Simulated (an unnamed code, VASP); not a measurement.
One calculation of Be, two programs

```xyz
2
Lattice="2.2646 0.0000 0.0000 -1.1323 1.9612 0.0000 0.0000 0.0000 3.5613" Properties=species:S:1:pos:R:3 pbc="T T T"
Be    0.0000    1.3075    0.8903
Be    1.1323    0.6537    2.6709
```

Alike in both runs: task single point; functional r2SCAN; k mesh 16 × 16 × 9; occupations methfessel-paxton of order 1, width 1 eV; no spin polarisation.

|  | VASP | unnamed code |
| --- | --- | --- |
| version | VASP 6.6.1 | unnamed code |
| potentials or method | VASP PAW PBE potentials, release 64 (Be) | plane waves (500 eV) with PAW, scalar-relativistic |
| plane-wave cutoff (eV) | 520 | 500 |
| valence electrons in the cell | 4 | 4 |

|  | VASP | unnamed code | unnamed code less VASP |
| --- | --- | --- | --- |
| pressure (GPa) | -0.2 | -0.4 | -0.20 |
| traceless stress, the component that is largest in VASP (GPa) | -0.01 | -0.07 | -0.064 |

VASP's potentials were made for PBE, not for r2SCAN. The functional is the same, so the differences come from potentials, cutoffs and numerics.

Cost of the runs:

- unnamed code: 1.7 s of wall time on 2 threads of an Arm Neoverse V1, started by `dft run input.yaml --threads 2 --pin off --max-ram 5120MiB --backend cpu --events-out ev --progress --plain --runs-dir out`.

Each time is that of a single run on a host shared with other jobs, which can slow it. A run may also have computed things that aren't shown. The unnamed code was a development build.
